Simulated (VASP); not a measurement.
# ZnSe (F-43m) in VASP: further runs, part 2 of 3

VASP 6.6.1. The steps go on from the part before.

### Step 3. Vibrations by perturbation theory, LDA

This run uses another cell than the first one, of 21.57 Å³/atom.

INCAR reads:

```
  PREC = Accurate
  ENCUT = 500
  EDIFF = 1E-8
  ISMEAR = 0
  SIGMA = 0.01
  LREAL = False
  LASPH = True
  NELM = 120
  ALGO = Normal
  ISIF = 2
  LWAVE = False
  LCHARG = False
  NBANDS = 16
  IBRION = 8
  NSW = 1
  LEPSILON = True
  GGA_COMPAT = False
```

KPOINTS reads:

```
regular mesh
0
Gamma
  8 8 8
```

POSCAR reads:

```
ZnSe
1.0
    0.0000000000      2.7837680086      2.7837680086
    2.7837680086      0.0000000000      2.7837680086
    2.7837680086      2.7837680086      0.0000000000
Zn Se
1 1
Direct
    0.0000000000      0.0000000000      0.0000000000
    0.2500000000      0.2500000000      0.2500000000
```

Potentials or basis: VASP PAW LDA potentials, release 64 (Zn, Se).

Run with:

```bash
$ cat potpaw_LDA.64/Zn/POTCAR potpaw_LDA.64/Se/POTCAR > POTCAR
$ mpirun -np 1 vasp_std > vasp.out
```

OUTCAR:

```text
PREC = Accurate
   ENCUT = 500
   EDIFF = 1E-8
   ISMEAR = 0
   LREAL = False
   LASPH = True
   NELM = 120
   ISIF = 2
   IBRION = 8
   NSW = 1
   LEPSILON = True

 ion  position               nearest neighbor table
   1  0.000  0.000  0.000-   2 2.41   2 2.41   2 2.41   2 2.41
   2  0.250  0.250  0.250-   1 2.41   1 2.41   1 2.41   1 2.41

  LATTYP: Found a face centered cubic cell.
 ALAT       =     5.5675360172

  Lattice vectors:

 A1 = (   0.0000000000,   2.7837680086,   2.7837680086)
 A2 = (   2.7837680086,   0.0000000000,   2.7837680086)
 A3 = (   2.7837680086,   2.7837680086,   0.0000000000)

Analysis of symmetry for initial positions (statically):
=====================================================================
 Subroutine PRICEL returns:
 Original cell was already a primitive cell.

 Routine SETGRP: Setting up the symmetry group for a
 face centered cubic supercell.

 Subroutine GETGRP returns: Found 24 space group operations
 (whereof 24 operations were pure point group operations)
 out of a pool of 48 trial point group operations.

The static configuration has the point symmetry T_d .

Analysis of symmetry for dynamics (positions and initial velocities):
=====================================================================
 Subroutine PRICEL returns:
 Original cell was already a primitive cell.

 Routine SETGRP: Setting up the symmetry group for a
 face centered cubic supercell.

 Subroutine GETGRP returns: Found 24 space group operations
 (whereof 24 operations were pure point group operations)
 out of a pool of 48 trial point group operations.

The dynamic configuration has the point symmetry T_d .

 Subroutine INISYM returns: Found 24 space group operations
 (whereof 24 operations are pure point group operations),
 and found     1 'primitive' translations

----------------------------------------------------------------------------------------

                                     Primitive cell

  volume of cell :      43.1449

  direct lattice vectors                    reciprocal lattice vectors
     0.000000000  2.783768009  2.783768009    -0.179612668  0.179612668  0.179612668
     2.783768009  0.000000000  2.783768009     0.179612668 -0.179612668  0.179612668
     2.783768009  2.783768009  0.000000000     0.179612668  0.179612668 -0.179612668

  length of vectors
     3.936842472  3.936842472  3.936842472     0.311098267  0.311098267  0.311098267

  position of ions in fractional coordinates (direct lattice)
     0.000000000  0.000000000  0.000000000
     0.250000000  0.250000000  0.250000000

  ion indices of the primitive-cell ions
[... 644 lines left out ...]
 -----------------------------------------------------------------------------
    -0.00008 -0.69412  0.00000
    -0.69412 -0.00008  0.00000
     0.00000  0.00000 -0.00044

--------------------------------------- Ionic step        4  -------------------------------------------

------------------------ aborting loop because EDIFF is reached ----------------------------------------

[... ionic steps 5 to 6 ...]

--------------------------------------- Ionic step        7  -------------------------------------------

 Free energy of the ion-electron system (eV)
  ---------------------------------------------------
  ---------------------------------------------------
  free energy    TOTEN  =        -0.08237815 eV

  energy without entropy =       -0.08237815

------------------------ aborting loop because EDIFF is reached ----------------------------------------

 INTERNAL STRAIN TENSOR  FOR ION    2  DIRECTION 1   (eV/Angst):
 -----------------------------------------------------------------------------
     0.00805  0.00000  0.00000
     0.00000  0.00203 -6.29082
     0.00000 -6.29082  0.00203

 MACROSCOPIC STATIC DIELECTRIC TENSOR (including local field effects in DFT)
 ------------------------------------------------------
           8.071777     0.000000    -0.000000
          -0.000000     8.071777    -0.000000
          -0.000000     0.000000     8.071777
 ------------------------------------------------------

 PIEZOELECTRIC TENSOR (including local field effects)  for field in x, y, z        (e  Angst)
          XX          YY          ZZ          XY          YZ          ZX
  --------------------------------------------------------------------------------
  x     0.00000     0.00000    -0.00000     0.00000    -1.88586     0.00000
  y    -0.00000     0.00000    -0.00000     0.00000    -0.00000    -1.88586
  z     0.00000    -0.00000     0.00000    -1.88586     0.00000     0.00000

 PIEZOELECTRIC TENSOR (including local field effects)  for field in x, y, z        (C/m^2)
          XX          YY          ZZ          XY          YZ          ZX
  --------------------------------------------------------------------------------
  x     0.00000     0.00000    -0.00000     0.00000    -0.70031     0.00000
  y    -0.00000     0.00000    -0.00000     0.00000    -0.00000    -0.70031
  z     0.00000    -0.00000     0.00000    -0.70031     0.00000     0.00000

 BORN EFFECTIVE CHARGES (including local field effects) (in |e|, cummulative output)
 ---------------------------------------------------------------------------------
 ion    1
    1     2.00477    -0.00000    -0.00000
    2     0.00000     2.00477     0.00000
    3    -0.00000    -0.00000     2.00477
 ion    2
    1    -2.00477     0.00000     0.00000
    2     0.00000    -2.00477     0.00000
    3     0.00000     0.00000    -2.00477

 INTERNAL STRAIN TENSOR FOR ION    2 for displacements in x,y,z  (eV/Angst):
          X           Y           Z          XY          YZ          ZX
  --------------------------------------------------------------------------------
  x     0.00000     0.00000     0.00000     0.00000    -6.29082     0.00000
  y     0.00000    -0.00000     0.00000     0.00000     0.00000    -6.29082
  z     0.00000     0.00000     0.00000    -6.29082     0.00000     0.00000

 SECOND DERIVATIVES (NOT SYMMETRIZED)
 ------------------------------------
               1X          1Y          1Z          2X          2Y          2Z
  1X    -6.297078    0.000000    0.000000    6.297078    0.000000    0.000000
  1Y     0.000000   -6.297078    0.000000    0.000000    6.297078    0.000000
  1Z     0.000000    0.000000   -6.297078    0.000000    0.000000    6.297078
  2X     6.377573    0.000000    0.000000   -6.377573    0.000000    0.000000
  2Y     0.000000    6.377573    0.000000    0.000000   -6.377573    0.000000
  2Z     0.000000    0.000000    6.377573    0.000000    0.000000   -6.377573

 Eigenvectors and eigenvalues of the dynamical matrix
 ----------------------------------------------------

   1 f  =    6.578477 THz    41.333792 2PiTHz  219.434384 cm-1    27.206384 meV
             X         Y         Z           dx          dy          dz
      0.000000  0.000000  0.000000     0.000000    0.737464    0.000000
      1.391884  1.391884  1.391884     0.000000   -0.675386    0.000000
[... 21 lines left out ...]
   6 f/i=    0.020809 THz     0.130747 2PiTHz    0.694116 cm-1     0.086059 meV
             X         Y         Z           dx          dy          dz
      0.000000  0.000000  0.000000     0.000000    0.000000   -0.675386
      1.391884  1.391884  1.391884     0.000000    0.000000   -0.737464

--------------------------------------------------------------------------------------------------------

 MACROSCOPIC STATIC DIELECTRIC TENSOR IONIC CONTRIBUTION
 ------------------------------------------------------
           2.659810     0.000000    -0.000000
           0.000000     2.659810    -0.000000
          -0.000000    -0.000000     2.659810
 ------------------------------------------------------

 ELASTIC MODULI CONTR FROM IONIC RELAXATION (kBar)
 Direction    XX          YY          ZZ          XY          YZ          ZX
 --------------------------------------------------------------------------------
 XX          -0.0000      0.0000      0.0000     -0.0000      0.0000      0.0000
 YY           0.0000     -0.0000      0.0000     -0.0000     -0.0000     -0.0000
 ZZ           0.0000      0.0000     -0.0000      0.0000     -0.0000      0.0000
 XY          -0.0000     -0.0000      0.0000   -231.9873      0.0000      0.0000
 YZ           0.0000     -0.0000     -0.0000      0.0000   -231.9873     -0.0000
 ZX           0.0000     -0.0000      0.0000      0.0000     -0.0000   -231.9873
 --------------------------------------------------------------------------------

 PIEZOELECTRIC TENSOR IONIC CONTR  for field in x, y, z        (C/m^2)
          XX          YY          ZZ          XY          YZ          ZX
  --------------------------------------------------------------------------------
  x    -0.00000     0.00000     0.00000    -0.00000     0.73915     0.00000
  y    -0.00000     0.00000    -0.00000    -0.00000     0.00000     0.73915
  z     0.00000     0.00000    -0.00000     0.73915    -0.00000    -0.00000
```

OSZICAR:

```text
N       E                     dE             d eps       ncg     rms          rms(c)
DAV:   1     0.866851905829E+02    0.86685E+02   -0.87374E+03   928   0.130E+03
DAV:   2    -0.212461242340E+01   -0.88810E+02   -0.83532E+02  1024   0.253E+02
DAV:   3    -0.763652814176E+01   -0.55119E+01   -0.54904E+01  1136   0.621E+01
DAV:   4    -0.768361360039E+01   -0.47085E-01   -0.47079E-01  1104   0.610E+00
[... 169 lines left out ...]
RMM:   8    -0.823780516541E-01   -0.17333E-05    0.27158E-08  5736   0.239E-04    0.422E-05
RMM:   9    -0.823782358648E-01   -0.18421E-06    0.16922E-08  5740   0.769E-05    0.142E-05
RMM:  10    -0.823781310716E-01    0.10479E-06    0.38690E-09  5771   0.185E-05    0.400E-06
RMM:  11    -0.823781419389E-01   -0.10867E-07    0.20754E-09  5101   0.593E-06    0.210E-06
RMM:  12    -0.823781480178E-01   -0.60790E-08    0.99773E-10  3422   0.205E-06    0.177E-07
 Linear response finished
```

stdout:

```text
POSCAR found type information on POSCAR ZnSe
 POSCAR found :  2 types and       2 ions
 scaLAPACK will be used
 LDA part: xc-table for (Slater(with rela. corr.)+CA(PZ))
 , standard interpolation
 POSCAR, INCAR and KPOINTS ok, starting setup
 FFT: planning ... GRIDC
 FFT: planning ... GRID_SOFT
 FFT: planning ... GRID
 WAVECAR not read
 entering main loop
[... 23 lines left out ...]
  Direction:   3
 dielectric tensor                  component  3 :     1.451     1.296     8.072
 Linear response DOF=           2
 Linear response progress:
 first order change of Fermi-energy  -0.32843E-04
 force on displaced ion       1 direction 1 :  -6.297  -0.000  -0.000
 Born effective charge ion    1 direction 1 :   1.978   0.000   0.000
 Linear response progress:
 first order change of Fermi-energy   0.27694E-03
 force on displaced ion       2 direction 1 :  -6.378  -0.000  -0.000
 Born effective charge ion    2 direction 1 :  -2.033   0.000   0.000
 Born effective charges drift removed
 Linear response finished
```

Run time: 16 min. Hardware: 1 thread of Intel Xeon 8259CL, shared host; peak memory 0.26 GiB.

What came out:

| Quantity | Value |
| --- | --- |
| Electronic dielectric tensor (diagonal) | 8.07 |
| Born charges (mean of the diagonal) | Zn +2.00; Se -2.00 e |
| Highest phonon frequency at Γ, LO-TO splitting left out | 219 cm⁻¹ |

Phonon frequencies in cm⁻¹ (negative: imaginary):
```
              q point           frequencies
(0.000, 0.000, 0.000)  -1 -1 -1 219 219 219
```

Electronic dielectric tensor:
```
8.07 0.00 0.00
0.00 8.07 0.00
0.00 0.00 8.07
```

Born effective charge tensors (e):
atom 1, Zn
```
2.00 0.00 0.00
0.00 2.00 0.00
0.00 0.00 2.00
```
atom 2, Se
```
-2.00  0.00  0.00
 0.00 -2.00  0.00
 0.00  0.00 -2.00
```

(Continued in part 3 of 3.)
